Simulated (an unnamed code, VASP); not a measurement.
**Two plane-wave programs on SnO**

```
Sn O
1.0
     3.80200    0.00000    0.00000
     0.00000    3.80200    0.00000
     0.00000    0.00000    4.83600
Sn O
2 2
Direct
  0.00000 0.50000 0.14545
  0.50000 0.00000 0.76150
  0.00000 0.00000 0.00000
  0.50000 0.50000 0.00000
```

Alike in both runs: task single point; functional PBEsol; dispersion D3(BJ); k mesh 12 × 12 × 10; occupations gaussian, width 0.15 eV; no spin polarisation.

|  | VASP | unnamed code |
| --- | --- | --- |
| version | VASP 6.6.1 | unnamed code |
| potentials or method | VASP PAW PBE potentials, release 64 (Sn_d, O) | scalar-relativistic, plane waves, PAW |
| plane-wave cutoff (eV) | 520 | 420 |
| valence electrons in the cell | 40 | 40 |

```csv
,VASP,unnamed code,unnamed code less VASP
gap on the k mesh at the Fermi level (eV),0.39,0.47,+0.076
least direct gap on the mesh (eV),1.36,1.39,+0.026
pressure (GPa),16.3,15.8,-0.44
"traceless stress, the component that is largest in VASP (GPa)",-6.02,-5.79,+0.225
rms of the force components (eV/Å),2.136,2.100,-0.0365
```

VASP's potentials were made for PBE, not for PBEsol. Atom by atom the forces differ by 0.045 eV/Å (rms over components).

Time and hardware:

|  | VASP | unnamed code |
| --- | --- | --- |
| wall time | not given | 11 s |
| run on | 1 core | 1 thread |
| processor | Intel Xeon 8259CL | Intel Xeon 6975P-C (Granite Rapids) |
| launch command | `mpirun -np 1 vasp_std > vasp.out` | `dft run input.yaml --threads 1 --pin off --max-ram 2560MiB --backend cpu --events-out ev --progress --plain --runs-dir out` |

Each run was timed once on a shared host, so it is rough. A time includes anything else that the run computed. The unnamed code was a development build.
